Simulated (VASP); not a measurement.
Input of a VASP 6.6.1 run:

File INCAR:

```
PREC = Accurate
ENCUT = 600
EDIFF = 1E-6
ISMEAR = 0
SIGMA = 0.05
LREAL = False
LASPH = True
NELM = 120
ALGO = Normal
ISIF = 2
LWAVE = False
LCHARG = True
GGA = PE
LELF = True
LVHAR = True
NBANDS = 26
GGA_COMPAT = False
```

Contents of KPOINTS:

```
regular mesh
0
Gamma
  8 8 6
```

POSCAR

```
GaN
1.0
    3.1799990132      0.0000000000      0.0000000000
   -1.5899995067      2.7539599295      0.0000000000
    0.0000000000      0.0000000000      5.1659989486
Ga N
2 2
Direct
    0.3333333333      0.6666666667      0.0000000000
    0.6666666667      0.3333333333      0.5000000000
    0.3333333333      0.6666666667      0.3750000000
    0.6666666667      0.3333333333      0.8750000000
```

Potentials or basis: VASP PAW PBE potentials, release 64 (Ga_d, N).

The run is started by

```console
$ cat potpaw_PBE.64/Ga_d/POTCAR potpaw_PBE.64/N/POTCAR > POTCAR
$ mpirun -np 1 vasp_std > vasp.out
```

(1) Predict the band gap on the k mesh.

(2) What does it give for the pressure?

(3) What does it give for the largest force?

Results:

(1) 1.97 eV.

(2) 7.2 GPa.

(3) 0.135 eV/Å.

Caveat: the cell stands under pressure.

The PBE single point behind this (4 atoms in its input) took 38 s (wall time) on one MPI rank of Intel Xeon (Emerald Rapids). The host was shared, so the time is rough.
